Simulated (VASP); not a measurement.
# CoSn (P6/mmm) in VASP: further runs

CoSn is run at these levels: PBE; tasks: single point.

Program: VASP 6.6.1. These are calculated values, not measurements. Logs are shortened: lines on timing, memory, paths and dates and some standing lists are left out, and cuts for length are marked.

## (1) The cell of the first run

Symmetry: P6/mmm, No. 191, hexagonal system. The conventional cell has a = 4.979 Å, b = 4.979 Å, c = 4.383 Å, α = 90.00°, β = 90.00°, γ = 120.00°. Within 3.3 Å of Co (site symmetry mmm) lie 4 Co at 2.49 Å and 6 Sn at 2.49 to 2.62 Å. Within 3.7 Å of Sn (site symmetry -6m2) lie 6 Co at 2.62 Å and 9 Sn at 2.87 to 3.61 Å. Sn (site symmetry 6/mmm) has 6 Co at 2.49 Å within 3.3 Å.

## (2) Single point, PBE (biaxial strain in the a-b plane: -6.0 %)

Input file INCAR:

```
SYSTEM = CoSn
PREC = Accurate
ENCUT = 520
EDIFF = 1E-6
ISMEAR = 0
SIGMA = 0.1
LREAL = .False.
LASPH = .True.
NELM = 80
ALGO = Fast
ISIF = 2
LWAVE = .False.
LCHARG = .False.
GGA = PE
NBANDS = 44
```

Input file KPOINTS:

```
Automatic mesh
0
Gamma
  12 12 8
  0 0 0
```

Input file POSCAR:

```
CoSn
1.0
    4.9787899011      0.0000000000      0.0000000000
   -2.4893949506      4.3117585345      0.0000000000
    0.0000000000      0.0000000000      4.3825780329
Co Sn
3 3
Direct
    0.0000000000      0.5000000000      0.0000000000
    0.5000000000      0.5000000000      0.0000000000
    0.5000000000      0.0000000000      0.0000000000
    0.6666666667      0.3333333333      0.5000000000
    0.3333333333      0.6666666667      0.5000000000
    0.0000000000      0.0000000000      0.0000000000
```

Potentials or basis: VASP PAW PBE potentials, release 64 (Co, Sn_d).

Run with:

```sh
> cat potpaw_PBE.64/Co/POTCAR potpaw_PBE.64/Sn_d/POTCAR > POTCAR
> mpirun -np 1 vasp_std > vasp.out
```

OUTCAR:

```text
SYSTEM = CoSn
   PREC = Accurate
   ENCUT = 520
   EDIFF = 1E-6
   ISMEAR = 0
   LREAL = .False.
   LASPH = .True.
   NELM = 80
   ISIF = 2
   GGA = PE

 ion  position               nearest neighbor table
   1  0.000  0.500  0.000-   2 2.49   2 2.49   3 2.49   3 2.49   6 2.49   6 2.49   5 2.62   5 2.62
                             4 2.62   4 2.62
   2  0.500  0.500  0.000-   1 2.49   1 2.49   6 2.49   6 2.49   3 2.49   3 2.49   5 2.62   5 2.62
                             4 2.62   4 2.62
   3  0.500  0.000  0.000-   6 2.49   6 2.49   1 2.49   1 2.49   2 2.49   2 2.49   5 2.62   5 2.62
                             4 2.62   4 2.62
   4  0.667  0.333  0.500-   1 2.62   1 2.62   3 2.62   3 2.62   2 2.62   2 2.62   5 2.87   5 2.87
                             5 2.87   6 3.61   6 3.61   6 3.61   6 3.61   6 3.61   6 3.61
   5  0.333  0.667  0.500-   1 2.62   1 2.62   3 2.62   3 2.62   2 2.62   2 2.62   4 2.87   4 2.87
                             4 2.87   6 3.61   6 3.61   6 3.61   6 3.61   6 3.61   6 3.61
   6  0.000  0.000  0.000-   3 2.49   3 2.49   2 2.49   2 2.49   1 2.49   1 2.49   5 3.61   4 3.61
                             5 3.61   4 3.61   4 3.61   5 3.61   5 3.61   4 3.61   5 3.61   5 3.61

  LATTYP: Found a hexagonal cell.
 ALAT       =     4.9787899011
 C/A-ratio  =     0.8802496430

  Lattice vectors:

 A1 = (   4.9787899011,   0.0000000000,   0.0000000000)
 A2 = (  -2.4893949506,   4.3117585345,   0.0000000000)
 A3 = (   0.0000000000,   0.0000000000,   4.3825780329)

Analysis of symmetry for initial positions (statically):
=====================================================================
 Subroutine PRICEL returns:
 Original cell was already a primitive cell.

 Routine SETGRP: Setting up the symmetry group for a
 hexagonal supercell.

 Subroutine GETGRP returns: Found 24 space group operations
 (whereof 24 operations were pure point group operations)
 out of a pool of 24 trial point group operations.

The static configuration has the point symmetry D_6h.

Analysis of symmetry for dynamics (positions and initial velocities):
=====================================================================
 Subroutine PRICEL returns:
 Original cell was already a primitive cell.

 Routine SETGRP: Setting up the symmetry group for a
 hexagonal supercell.

 Subroutine GETGRP returns: Found 24 space group operations
 (whereof 24 operations were pure point group operations)
 out of a pool of 24 trial point group operations.

The dynamic configuration has the point symmetry D_6h.

 Subroutine INISYM returns: Found 24 space group operations
[... 105 lines left out ...]
   EDIFF  = 0.1E-05   stopping-criterion for ELM
   LREAL  =      F    real-space projection
   EDIFFG = 0.1E-04   stopping-criterion for IOM
   NSW    =      0    number of steps for IOM
   IBRION =     -1    ionic relax: 0-MD 1-quasi-New 2-CG
   NFREE  =      0    steps in history (QN), initial steepest desc. (CG)
   ISIF   =      2    stress and relaxation
   ISYM   =      2    0-nonsym 1-usesym 2-fastsym
   POTIM  = 0.5000    time-step for ionic-motion
   TEBEG  =    0.0;   TEEND  =   0.0 temperature during run
   PSTRESS=    0.0 pullay stress
   NELECT =      69.0000    total number of electrons
   NUPDOWN=      -1.0000    fix difference up-down
   EMIN   =  10.00;   EMAX   =-10.00  energy-range for DOS
   EFERMI =   0.00;   METHOD = LEGACY
   ISMEAR =     0;   SIGMA  =   0.10  broadening in eV -4-tet -1-fermi 0-gaus
   EFERMI_NEDOS =   21; number of points for ismear=-14 and -15
   IALGO  =     68    algorithm
   IMIX   =      4    mixing-type and parameters
     AMIX     =   0.40;   BMIX     =  1.00
     AMIX_MAG =   1.60;   BMIX_MAG =  1.00
  volume/ion in A,a.u.               =      15.68       105.82
  Fermi-wavevector in a.u.,A,eV,Ry     =   1.476347  2.789892 29.655281  2.179602
  Thomas-Fermi vector in A             =   2.590885
   LORBIT       =      0    0 simple, 1 ext, 2 COOP (PROOUT), +10 PAW based schemes
   GGA     = PE    functional components
   LHFCALC =     F    Hartree Fock is set to
   AEXX    =    0.0000 exact exchange contribution
   IVDW    =     0    specifies the selected vdW correction
   LEPSILON=     F    determine dielectric tensor
   LRPA    =     F    only Hartree local field effects (RPA)
 non-spin polarized calculation
 RMM-DIIS sequential band-by-band and
 Gauss-broadening in eV      SIGMA  =   0.10
  energy-cutoff  :      520.00
  volume of cell :       94.08
 maximum number of plane-waves:      2560
 NGX is ok and might be reduce to    40

 number of electron      69.0000006 magnetization

 Free energy of the ion-electron system (eV)
  ---------------------------------------------------
  ext. energy  EPLUGINS =         0.00000000
  ---------------------------------------------------
  free energy    TOTEN  =       -32.44893775 eV

  energy without entropy =      -32.41815107  energy(sigma->0) =      -32.43354441

 E-fermi :  11.0451     XC(G=0): -12.1682

 val. band max:       11.0442770937   @ k =   0.2500   0.1667   0.5000
 cond. band min:      11.0453821949   @ k =   0.3333   0.2500   0.3750
 fundamental gap:      0.0011051012
 Fermi energy:        11.0450697375

 k-point     1 :       0.0000    0.0000    0.0000
  band No.  band energies     occupation
      1     -10.5602      2.00000
      2     -10.5602      2.00000
      3     -10.4762      2.00000
      4     -10.4167      2.00000
      5     -10.4167      2.00000
      6     -10.3911      2.00000
[... 1117 lines left out ...]
     43      16.4684      0.00000
     44      17.3770      0.00000

 [... further k-points ...]
[... 5 lines left out ...]
  --------------------------------------------------------------------------------------
  -------------------------------------------------------------------------------------
  Total       13.8793923     13.8793923     -0.3154824     -0.0000000     -0.0000000     -0.0000000
  in kB      236.3595444    236.3595444     -5.3725166     -0.0000000     -0.0000000     -0.0000000
  external PRESSURE =     155.7821907 kB  Pullay stress =       0.0000000 kB

 VOLUME and BASIS-vectors are now :
 -----------------------------------------------------------------------------
  energy-cutoff  :      520.00
  volume of cell :       94.08
      direct lattice vectors                 reciprocal lattice vectors
     4.978789901  0.000000000  0.000000000     0.200852018  0.115961967  0.000000000
    -2.489394951  4.311758535  0.000000000     0.000000000  0.231923934  0.000000000
     0.000000000  0.000000000  4.382578033     0.000000000  0.000000000  0.228176200

 POSITION                                       TOTAL-FORCE (eV/Angst)
 -----------------------------------------------------------------------------------
     -1.24470      2.15588      0.00000        -0.000000      0.000000      0.000000
      1.24470      2.15588      0.00000        -0.000000      0.000000      0.000000
      2.48939      0.00000      0.00000        -0.000000      0.000000      0.000000
      2.48939      1.43725      2.19129         0.000000      0.000000     -0.000000
     -0.00000      2.87451      2.19129        -0.000000      0.000000      0.000000
      0.00000      0.00000      0.00000        -0.000000      0.000000      0.000000
 -----------------------------------------------------------------------------------
    total drift:                               -0.000000      0.000000     -0.000000

  FREE ENERGIE OF THE ION-ELECTRON SYSTEM (eV)
  ---------------------------------------------------
  free  energy   TOTEN  =       -32.4489377517 eV

  energy  without entropy=      -32.4181510687  energy(sigma->0) =      -32.43354441
```

stdout:

```text
POSCAR found type information on POSCAR CoSn
 POSCAR found :  2 types and       6 ions
 scaLAPACK will be used
 LDA part: xc-table for (Slater+PW92), standard interpolation
 POSCAR, INCAR and KPOINTS ok, starting setup
 FFT: planning ... GRIDC
 FFT: planning ... GRID_SOFT
 FFT: planning ... GRID
 WAVECAR not read
 entering main loop
WARNING in EDDRMM: call to ZHEGV failed, returncode =   6  3     42
WARNING in EDDRMM: call to ZHEGV failed, returncode =   8  4     41
WARNING in EDDRMM: call to ZHEGV failed, returncode =   6  3     35
```

Run time: 5.5 min. Hardware: 1 thread of Intel Xeon Platinum 8488C (Sapphire Rapids), shared host; peak memory 0.45 GiB.

What came out:

```
Free energy            : -32.4489 eV
Pressure               : 15.6 GPa
Band gap on the k mesh : zero (an odd number of electrons rules out a gap without spin polarisation)
```

Caveat: the cell differs from its parent crystal (biaxial strain in the a-b plane: -6.0 %); the stress differs along the axes, from -1 to 24 GPa; spin-orbit coupling is left out, which moves the levels of the heavy elements; the run has no spin polarisation. Spin polarisation is off, so any magnetic state and its effect on volume and gap are missing.

## (3) Single point, PBE (biaxial strain in the a-b plane: -4.0 %, then relaxed in part)

Input file INCAR:

```
SYSTEM = CoSn
PREC = Accurate
ENCUT = 520
EDIFF = 1E-6
ISMEAR = 0
SIGMA = 0.1
LREAL = .False.
LASPH = .True.
NELM = 60
ALGO = Fast
ISIF = 2
LWAVE = .False.
LCHARG = .True.
GGA = PE
LELF = .True.
LVHAR = .True.
NBANDS = 44
```

Input file KPOINTS:

```
regular mesh
0
Gamma
  12 12 8
  0 0 0
```

POSCAR, as its differences from that of step 2:

```diff
@@ -2,5 +2,5 @@
 1.0
-    4.9787899011      0.0000000000      0.0000000000
-   -2.4893949506      4.3117585345      0.0000000000
-    0.0000000000      0.0000000000      4.3825780329
+    5.0847216012      0.0000000000      0.0000000000
+   -2.5423608006      4.4034980778      0.0000000000
+    0.0000000000      0.0000000000      4.3224073665
 Co Sn
```

Potentials or basis: VASP PAW PBE potentials, release 64 (Co, Sn_d).

Run with:

```sh
> cat potpaw_PBE.64/Co/POTCAR potpaw_PBE.64/Sn_d/POTCAR > POTCAR
> mpirun -np 1 vasp_std > vasp.out
```

It took 4.8 min on 1 thread of Intel Xeon Platinum 8488C (Sapphire Rapids), shared host; peak memory 0.44 GiB.

Results (log left out):

```yaml
Free_energy: -32.9231 eV
Pressure: 9.4 GPa
Band_gap_on_the_k_mesh: zero (an odd number of electrons rules out a gap without spin polarisation)
```

Stress tensor (GPa, compression positive):
```
14.16  0.00  0.00
 0.00 14.16  0.00
 0.00  0.00 -0.17
```

Levels at points of the mesh, in eV from the Fermi level:
```csv
k point,band 31,band 32,band 33,band 34,band 35,band 36,band 37,band 38
"(0.00, 0.00, 0.00)",-0.38,-0.38,-0.26,-0.26,0.73,0.82,1.48,1.48
"(0.50, 0.00, 0.00)",-0.62,-0.35,-0.29,0.83,0.89,1.63,1.66,2.25
"(0.00, 0.00, 0.50)",-0.96,-0.44,-0.33,-0.33,-0.33,-0.33,0.08,0.73
"(0.50, 0.00, 0.50)",-0.99,-0.76,-0.49,-0.37,-0.33,-0.02,0.52,1.55
```

Caveat: the cell differs from its parent crystal (biaxial strain in the a-b plane: -4.0 %, then relaxed in part); the stress differs along the axes, from -0 to 14 GPa; spin-orbit coupling is left out, which moves the levels of the heavy elements; the run has no spin polarisation. Spin polarisation is off, so any magnetic state and its effect on volume and gap are missing.

## (4) Single point, PBE

This run uses another cell than the first one, of 17.13 Å³/atom.

Input file INCAR:

```
SYSTEM = CoSn
PREC = Accurate ; ENCUT = 520
EDIFF = 1E-6 ; ISMEAR = 0
SIGMA = 0.15 ; LREAL = .FALSE.
LASPH = .TRUE. ; NELM = 60
ALGO = Fast ; ISIF = 2
LWAVE = .FALSE. ; LCHARG = .FALSE.
GGA = PE ; NBANDS = 44
```

Input file KPOINTS:

```
regular mesh
0
G
  6 6 8
  0 0 0
```

POSCAR, as its differences from that of step 3:

```diff
@@ -2,5 +2,5 @@
 1.0
-    5.0847216012      0.0000000000      0.0000000000
-   -2.5423608006      4.4034980778      0.0000000000
-    0.0000000000      0.0000000000      4.3224073665
+    5.2965850036      0.0000000000      0.0000000000
+   -2.6482925018      4.5869771665      0.0000000000
+    0.0000000000      0.0000000000      4.2302876755
 Co Sn
```

Potentials or basis: VASP PAW PBE potentials, release 64 (Co, Sn_d).

Run with:

```sh
> cat potpaw_PBE.64/Co/POTCAR potpaw_PBE.64/Sn_d/POTCAR > POTCAR
> mpirun -np 1 vasp_std > vasp.out
```

OUTCAR:

```text
SYSTEM = CoSn
   PREC = Accurate
   ENCUT = 520
   EDIFF = 1E-6
   ISMEAR = 0
   LREAL = .FALSE.
   LASPH = .TRUE.
   NELM = 60
   ISIF = 2
   GGA = PE

 ion  position               nearest neighbor table
   1  0.000  0.500  0.000-   4 2.61   5 2.61   4 2.61   5 2.61   2 2.65   2 2.65   6 2.65   6 2.65
                             3 2.65   3 2.65
   2  0.500  0.500  0.000-   4 2.61   5 2.61   4 2.61   5 2.61   1 2.65   1 2.65   6 2.65   3 2.65
                             3 2.65   6 2.65
   3  0.500  0.000  0.000-   4 2.61   5 2.61   4 2.61   5 2.61   6 2.65   6 2.65   1 2.65   2 2.65
                             2 2.65   1 2.65
   4  0.667  0.333  0.500-   1 2.61   1 2.61   3 2.61   3 2.61   2 2.61   2 2.61   5 3.06   5 3.06
                             5 3.06   6 3.72   6 3.72   6 3.72   6 3.72   6 3.72   6 3.72
   5  0.333  0.667  0.500-   1 2.61   1 2.61   3 2.61   3 2.61   2 2.61   2 2.61   4 3.06   4 3.06
                             4 3.06   6 3.72   6 3.72   6 3.72   6 3.72   6 3.72   6 3.72
   6  0.000  0.000  0.000-   3 2.65   3 2.65   1 2.65   1 2.65   2 2.65   2 2.65   5 3.72   4 3.72
                             5 3.72   4 3.72   4 3.72   5 3.72   5 3.72   4 3.72   5 3.72   5 3.72

  LATTYP: Found a hexagonal cell.
 ALAT       =     5.2965850036
 C/A-ratio  =     0.7986821079

  Lattice vectors:

 A1 = (   5.2965850036,   0.0000000000,   0.0000000000)
 A2 = (  -2.6482925018,   4.5869771665,   0.0000000000)
[... 189 lines left out ...]
 cond. band min:       9.7952359929   @ k =   0.5000   0.0000   0.2500
 fundamental gap:      0.0681353880
 Fermi energy:         9.7606116055

 k-point     1 :       0.0000    0.0000    0.0000
  band No.  band energies     occupation
      1     -11.7604      2.00000
      2     -11.6487      2.00000
      3     -11.6487      2.00000
      4     -11.6148      2.00000
      5     -11.6148      2.00000
      6     -11.5166      2.00000
[... 1117 lines left out ...]
     43      15.6929      0.00000
     44      16.9787      0.00000

 [... further k-points ...]
[... 5 lines left out ...]
  --------------------------------------------------------------------------------------
  -------------------------------------------------------------------------------------
  Total       -0.0823925     -0.0823925      0.0070311      0.0000000      0.0000000     -0.0000000
  in kB       -1.2844171     -1.2844171      0.1096076      0.0000000      0.0000000     -0.0000000
  external PRESSURE =      -0.8197422 kB  Pullay stress =       0.0000000 kB

 VOLUME and BASIS-vectors are now :
 -----------------------------------------------------------------------------
  energy-cutoff  :      520.00
  volume of cell :      102.78
      direct lattice vectors                 reciprocal lattice vectors
     5.296585004  0.000000000  0.000000000     0.188800897  0.109004249  0.000000000
    -2.648292502  4.586977166  0.000000000     0.000000000  0.218008497  0.000000000
     0.000000000  0.000000000  4.230287675     0.000000000  0.000000000  0.236390543

 POSITION                                       TOTAL-FORCE (eV/Angst)
 -----------------------------------------------------------------------------------
     -1.32415      2.29349      0.00000        -0.000000      0.000000      0.000000
      1.32415      2.29349      0.00000        -0.000000      0.000000      0.000000
      2.64829      0.00000      0.00000        -0.000000      0.000000      0.000000
      2.64829      1.52899      2.11514        -0.000000      0.000000     -0.000000
     -0.00000      3.05798      2.11514         0.000000     -0.000000      0.000000
      0.00000      0.00000      0.00000        -0.000000      0.000000      0.000000
 -----------------------------------------------------------------------------------
    total drift:                               -0.000000      0.000000     -0.000000

  FREE ENERGIE OF THE ION-ELECTRON SYSTEM (eV)
  ---------------------------------------------------
  free  energy   TOTEN  =       -33.2689986120 eV

  energy  without entropy=      -33.2348269884  energy(sigma->0) =      -33.25191280
```

It took 86 s on 1 thread of AMD EPYC 9R45 (Zen 5), shared host; peak memory 0.26 GiB.

What came out:

* Free energy: -33.2690 eV
* Pressure: -0.1 GPa
* Band gap on the k mesh: zero (an odd number of electrons rules out a gap without spin polarisation)

Levels at points of the mesh, in eV from the Fermi level:
| k point | band 32 | band 33 | band 34 | band 35 | band 36 | band 37 |
| --- | --- | --- | --- | --- | --- | --- |
| (0.00, 0.00, 0.00) | -0.44 | -0.41 | -0.41 | 0.49 | 0.57 | 1.34 |
| (0.50, 0.00, 0.00) | -0.42 | -0.42 | 0.70 | 1.00 | 1.63 | 1.77 |
| (0.00, 0.00, 0.50) | -0.50 | -0.49 | -0.49 | -0.40 | -0.40 | -0.13 |
| (0.50, 0.00, 0.50) | -0.69 | -0.49 | -0.43 | -0.41 | -0.15 | 0.43 |

Caveat: spin-orbit coupling is left out, which moves the levels of the heavy elements; the run has no spin polarisation. Spin polarisation is off, so any magnetic state and its effect on volume and gap are missing.

## (5) Overview

```tsv
cell	k mesh	smearing	gap on the mesh (eV)	pressure (GPa)
a = 4.979, b = 4.979, c = 4.383 Å, angles 90.0, 90.0, 120.0°, 6 atoms	12 × 12 × 8	gaussian 0.1 eV	none	15.6
a = 5.085, b = 5.085, c = 4.322 Å, angles 90.0, 90.0, 120.0°, 6 atoms	12 × 12 × 8	gaussian 0.1 eV	none	9.4
a = 5.297, b = 5.297, c = 4.230 Å, angles 90.0, 90.0, 120.0°, 6 atoms	6 × 6 × 8	gaussian 0.15 eV	none	-0.1
```

Alike in all rows: task single point; level PBE; potentials or basis VASP PAW PBE potentials, release 64 (Co, Sn_d); no spin polarisation; cutoff (eV) 520.

Caveats: spin-orbit coupling is left out, which moves the levels of the heavy elements; the run has no spin polarisation; the stress differs along the axes, from -1 to 24 GPa (at least some runs); the stress differs along the axes, from -0 to 14 GPa (at least some runs).

Total energies depend on the potentials used, so only differences within one code and one set of settings carry meaning.

The gap in the log of VASP goes by the Fermi energy; the results here count the filled bands.